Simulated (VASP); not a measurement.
# BAs (F-43m) in VASP: single point with PBEsol

Aim: the single point of BAs with PBEsol.

All numbers are computed with VASP 6.6.1; they aren't measurements. Logs are shortened: lines on timing, memory, paths and dates and some standing lists are left out, and cuts for length are marked.

## Step 1: The cell of the first run

Symmetry: F-43m, No. 216, cubic system. Conventional cell: a = 4.777 Å, b = 4.777 Å, c = 4.777 Å, α = 90.00°, β = 90.00°, γ = 90.00°. Within 2.7 Å of B (site symmetry -43m) lie 4 As at 2.07 Å. Within 2.7 Å of As (site symmetry -43m) lie 4 B at 2.07 Å.

## Step 2: Single point, PBEsol

Contents of INCAR:

```
SYSTEM = BAs
PREC = Accurate
ENCUT = 500
EDIFF = 1E-6
ISMEAR = 0
SIGMA = 0.01
LREAL = .FALSE.
LASPH = .TRUE.
NELM = 120
ALGO = Normal
ISIF = 2
LWAVE = .FALSE.
LCHARG = .FALSE.
GGA = PS
NBANDS = 11
GGA_COMPAT = .FALSE.
```

Contents of KPOINTS:

```
Automatic mesh
0
G
  4 4 4
  0 0 0
```

Contents of POSCAR:

```
BAs
1.0
    0.0000000000      2.3885000000      2.3885000000
    2.3885000000      0.0000000000      2.3885000000
    2.3885000000      2.3885000000      0.0000000000
B As
1 1
Direct
    0.0000000000      0.0000000000      0.0000000000
    0.2500000000      0.2500000000      0.2500000000
```

Potentials or basis: VASP PAW PBE potentials, release 64 (B, As).

Started as:

```console
> cat potpaw_PBE.64/B/POTCAR potpaw_PBE.64/As/POTCAR > POTCAR
> mpirun -np 1 vasp_std > vasp.out
```

OUTCAR:

```text
SYSTEM = BAs
   PREC = Accurate
   ENCUT = 500
   EDIFF = 1E-6
   ISMEAR = 0
   LREAL = .FALSE.
   LASPH = .TRUE.
   NELM = 120
   ISIF = 2
   GGA = PS

 ion  position               nearest neighbor table
   1  0.000  0.000  0.000-   2 2.07   2 2.07   2 2.07   2 2.07
   2  0.250  0.250  0.250-   1 2.07   1 2.07   1 2.07   1 2.07

  LATTYP: Found a face centered cubic cell.
 ALAT       =     4.7770000000

  Lattice vectors:

 A1 = (   0.0000000000,   2.3885000000,   2.3885000000)
 A2 = (   2.3885000000,   0.0000000000,   2.3885000000)
 A3 = (   2.3885000000,   2.3885000000,   0.0000000000)

Analysis of symmetry for initial positions (statically):
=====================================================================
 Subroutine PRICEL returns:
 Original cell was already a primitive cell.

 Routine SETGRP: Setting up the symmetry group for a
 face centered cubic supercell.

 Subroutine GETGRP returns: Found 24 space group operations
 (whereof 24 operations were pure point group operations)
 out of a pool of 48 trial point group operations.

The static configuration has the point symmetry T_d .

Analysis of symmetry for dynamics (positions and initial velocities):
=====================================================================
 Subroutine PRICEL returns:
 Original cell was already a primitive cell.

 Routine SETGRP: Setting up the symmetry group for a
 face centered cubic supercell.

 Subroutine GETGRP returns: Found 24 space group operations
 (whereof 24 operations were pure point group operations)
 out of a pool of 48 trial point group operations.

The dynamic configuration has the point symmetry T_d .

 Subroutine INISYM returns: Found 24 space group operations
 (whereof 24 operations are pure point group operations),
 and found     1 'primitive' translations

----------------------------------------------------------------------------------------

                                     Primitive cell

  volume of cell :      27.2525

  direct lattice vectors                    reciprocal lattice vectors
     0.000000000  2.388500000  2.388500000    -0.209336404  0.209336404  0.209336404
     2.388500000  0.000000000  2.388500000     0.209336404 -0.209336404  0.209336404
     2.388500000  2.388500000  0.000000000     0.209336404  0.209336404 -0.209336404

  length of vectors
     3.377849094  3.377849094  3.377849094     0.362581287  0.362581287  0.362581287

  position of ions in fractional coordinates (direct lattice)
     0.000000000  0.000000000  0.000000000
     0.250000000  0.250000000  0.250000000

  ion indices of the primitive-cell ions
   primitive index   ion index
                 1           1
                 2           2

----------------------------------------------------------------------------------------

 KPOINTS: Automatic mesh

Automatic generation of k-mesh.
 Grid dimensions read from file:
 generate k-points for:    4    4    4

 Generating k-lattice:

  Cartesian coordinates                     Fractional coordinates (reciprocal lattice)
    -0.052334101  0.052334101  0.052334101     0.250000000  0.000000000  0.000000000
     0.052334101 -0.052334101  0.052334101     0.000000000  0.250000000  0.000000000
     0.052334101  0.052334101 -0.052334101     0.000000000  0.000000000  0.250000000

  Length of vectors
     0.090645322  0.090645322  0.090645322

  Shift w.r.t. Gamma in fractional coordinates (k-lattice)
     0.000000000  0.000000000  0.000000000

 Subroutine IBZKPT returns following result:
 ===========================================

 Found      8 irreducible k-points:

 Following reciprocal coordinates:
            Coordinates               Weight
  0.000000  0.000000  0.000000      1.000000
  0.250000  0.000000  0.000000      8.000000
  0.500000  0.000000  0.000000      4.000000
  0.250000  0.250000  0.000000      6.000000
  0.500000  0.250000  0.000000     24.000000
 -0.250000  0.250000  0.000000     12.000000
  0.500000  0.500000  0.000000      3.000000
 -0.250000  0.500000  0.250000      6.000000
   k-points           NKPTS =      8   k-points in BZ     NKDIM =      8   number of bands    NBANDS=     11
   number of dos      NEDOS =    301   number of ions     NIONS =      2
   total plane-waves  NPLWV =  21952
   dimension x,y,z NGX =    28 NGY =   28 NGZ =   28
   dimension x,y,z NGXF=    56 NGYF=   56 NGZF=   56
   ions per type =               1   1
   NGX,Y,Z   is equivalent  to a cutoff of  13.78, 13.78, 13.78 a.u.
   NGXF,Y,Z  is equivalent  to a cutoff of  27.56, 27.56, 27.56 a.u.
 SYSTEM =  BAs
   PREC   = accura    normal or accurate (medium, high low for compatibility)
   ISTART =      0    job   : 0-new  1-cont  2-samecut
   ICHARG =      2    charge: 1-file 2-atom 10-const
   ISPIN  =      1    spin polarized calculation?
   LNONCOLLINEAR =      F non collinear calculations
   LSORBIT =      F    spin-orbit coupling
   LASPH  =      T    aspherical Exc in radial PAW
   ENCUT  =  500.0 eV  36.75 Ry    6.06 a.u.   6.16  6.16  6.16*2*pi/ulx,y,z
   NELM   =    120;   NELMIN=  2; NELMDL= -5     # of ELM steps
   EDIFF  = 0.1E-05   stopping-criterion for ELM
   LREAL  =      F    real-space projection
   EDIFFG = 0.1E-04   stopping-criterion for IOM
   NSW    =      0    number of steps for IOM
   IBRION =     -1    ionic relax: 0-MD 1-quasi-New 2-CG
   NFREE  =      0    steps in history (QN), initial steepest desc. (CG)
   ISIF   =      2    stress and relaxation
   ISYM   =      2    0-nonsym 1-usesym 2-fastsym
   POTIM  = 0.5000    time-step for ionic-motion
   TEBEG  =    0.0;   TEEND  =   0.0 temperature during run
   PSTRESS=    0.0 pullay stress
   NELECT =       8.0000    total number of electrons
   NUPDOWN=      -1.0000    fix difference up-down
   EMIN   =  10.00;   EMAX   =-10.00  energy-range for DOS
   EFERMI =   0.00;   METHOD = LEGACY
   ISMEAR =     0;   SIGMA  =   0.01  broadening in eV -4-tet -1-fermi 0-gaus
   EFERMI_NEDOS =   21; number of points for ismear=-14 and -15
   IALGO  =     38    algorithm
   IMIX   =      4    mixing-type and parameters
     AMIX     =   0.40;   BMIX     =  1.00
     AMIX_MAG =   1.60;   BMIX_MAG =  1.00
  volume/ion in A,a.u.               =      13.63        91.95
  Fermi-wavevector in a.u.,A,eV,Ry     =   1.088018  2.056057 16.106360  1.183784
  Thomas-Fermi vector in A             =   2.224191
   LORBIT       =      0    0 simple, 1 ext, 2 COOP (PROOUT), +10 PAW based schemes
   GGA     = PS    functional components
   LHFCALC =     F    Hartree Fock is set to
   AEXX    =    0.0000 exact exchange contribution
   IVDW    =     0    specifies the selected vdW correction
   LEPSILON=     F    determine dielectric tensor
   LRPA    =     F    only Hartree local field effects (RPA)
 non-spin polarized calculation
 Gauss-broadening in eV      SIGMA  =   0.01
  energy-cutoff  :      500.00
  volume of cell :       27.25
 maximum number of plane-waves:       701
 NGX is ok and might be reduce to    28
   NGX = 13   NGY = 13   NGZ = 13

 number of electron       8.0000000 magnetization

 Free energy of the ion-electron system (eV)
  ---------------------------------------------------
  ext. energy  EPLUGINS =         0.00000000
  ---------------------------------------------------
  free energy    TOTEN  =       -12.01909705 eV

  energy without entropy =      -12.01909705  energy(sigma->0) =      -12.01909705

 E-fermi :   6.1552     XC(G=0): -10.7136

 val. band max:        6.0849905757   @ k =   0.0000   0.0000   0.0000
 cond. band min:       7.3767675697   @ k =   0.5000   0.5000   0.0000
 fundamental gap:      1.2917769939
 Fermi energy:         6.1551776310

 k-point     1 :       0.0000    0.0000    0.0000
  band No.  band energies     occupation
      1      -9.3657      2.00000
      2       6.0850      2.00000
      3       6.0850      2.00000
      4       6.0850      2.00000
      5       9.3069      0.00000
      6       9.3069      0.00000
      7       9.3069      0.00000
      8      10.7675      0.00000
      9      15.4135      0.00000
     10      18.9894      0.00000
     11      18.9894      0.00000

 k-point     2 :       0.2500    0.0000    0.0000
  band No.  band energies     occupation
      1      -8.3609      2.00000
      2       1.1096      2.00000
      3       4.9245      2.00000
      4       4.9245      2.00000
      5       9.1017      0.00000
      6      10.6853      0.00000
      7      10.6853      0.00000
      8      13.9281      0.00000
      9      17.1518      0.00000
     10      17.2058      0.00000
     11      17.2058      0.00000

 k-point     3 :       0.5000    0.0000    0.0000
  band No.  band energies     occupation
      1      -6.4780      2.00000
      2      -2.7624      2.00000
      3       4.2506      2.00000
      4       4.2506      2.00000
      5       8.7308      0.00000
      6      10.7906      0.00000
      7      10.7906      0.00000
      8      14.7713      0.00000
      9      18.6356      0.00000
     10      20.5638      0.00000
     11      20.5638      0.00000

 k-point     4 :       0.2500    0.2500    0.0000
  band No.  band energies     occupation
      1      -8.0156      2.00000
      2       1.9826      2.00000
      3       3.3511      2.00000
      4       3.3511      2.00000
      5       7.6413      0.00000
      6      10.4910      0.00000
      7      13.4474      0.00000
      8      13.4474      0.00000
      9      16.2994      0.00000
     10      19.7199      0.00000
     11      20.4833      0.00000

 k-point     5 :       0.5000    0.2500    0.0000
  band No.  band energies     occupation
      1      -6.0758      2.00000
      2      -1.6630      2.00000
      3       1.2990      2.00000
      4       2.8781      2.00000
      5       8.3619      0.00000
      6      11.8522      0.00000
      7      13.6892      0.00000
      8      13.9442      0.00000
      9      17.9834      0.00000
     10      21.0039      0.00000
     11      21.6880      0.00000

 k-point     6 :      -0.2500    0.2500    0.0000
  band No.  band energies     occupation
      1      -6.8363      2.00000
      2      -0.5813      2.00000
      3       0.9314      2.00000
      4       4.0996      2.00000
      5       9.5166      0.00000
      6      12.1517      0.00000
      7      12.9712      0.00000
      8      13.4109      0.00000
      9      16.3321      0.00000
     10      18.0935      0.00000
     11      21.5974      0.00000

 k-point     7 :       0.5000    0.5000    0.0000
  band No.  band energies     occupation
      1      -5.1681      2.00000
      2      -2.4567      2.00000
      3       1.9683      2.00000
      4       1.9683      2.00000
      5       7.3768      0.00000
      6       7.4005      0.00000
      7      17.4260      0.00000
      8      17.4260      0.00000
      9      18.8660      0.00000
     10      23.2461      0.00000
     11      23.8045      0.00000

 k-point     8 :      -0.2500    0.5000    0.2500
  band No.  band energies     occupation
      1      -5.0020      2.00000
      2      -1.9710      2.00000
      3       0.5184      2.00000
      4       0.8166      2.00000
      5      11.2352      0.00000
      6      11.9840      0.00000
      7      12.7306      0.00000
      8      13.0749      0.00000
      9      18.3191      0.00000
     10      21.5393      0.00000
     11      21.6801      0.00000

------------------------ aborting loop because EDIFF is reached ----------------------------------------

  FORCE on cell =-STRESS in cart. coord.  units (eV):
  Direction    XX          YY          ZZ          XY          YZ          ZX
  --------------------------------------------------------------------------------------
  -------------------------------------------------------------------------------------
  Total        0.1128226      0.1128226      0.1128226     -0.0000000      0.0000000      0.0000000
  in kB        6.6328609      6.6328609      6.6328609     -0.0000000      0.0000000      0.0000000
  external PRESSURE =       6.6328609 kB  Pullay stress =       0.0000000 kB

 VOLUME and BASIS-vectors are now :
 -----------------------------------------------------------------------------
  energy-cutoff  :      500.00
  volume of cell :       27.25
      direct lattice vectors                 reciprocal lattice vectors
     0.000000000  2.388500000  2.388500000    -0.209336404  0.209336404  0.209336404
     2.388500000  0.000000000  2.388500000     0.209336404 -0.209336404  0.209336404
     2.388500000  2.388500000  0.000000000     0.209336404  0.209336404 -0.209336404

 POSITION                                       TOTAL-FORCE (eV/Angst)
 -----------------------------------------------------------------------------------
      0.00000      0.00000      0.00000        -0.000000     -0.000000     -0.000000
      1.19425      1.19425      1.19425         0.000000      0.000000      0.000000
 -----------------------------------------------------------------------------------
    total drift:                               -0.000000     -0.000000     -0.000000

  FREE ENERGIE OF THE ION-ELECTRON SYSTEM (eV)
  ---------------------------------------------------
  free  energy   TOTEN  =       -12.0190970526 eV

  energy  without entropy=      -12.0190970526  energy(sigma->0) =      -12.01909705
```

Wall time 4.7 s (1 thread of Intel Xeon Platinum 8259CL at 2.50GHz (Skylake/Cascade Lake), shared host); peak memory 0.15 GiB.

Results:

| Item | Value |
| --- | --- |
| Free energy | -12.0191 eV |
| Pressure | 0.7 GPa |
| Band gap on the k mesh | 1.29 eV, indirect (least direct gap 3.22 eV) |

Caveat: the k points lie up to 0.57 Å⁻¹ apart; the PAW data sets were made with another functional, which shifts forces and pressure a little.
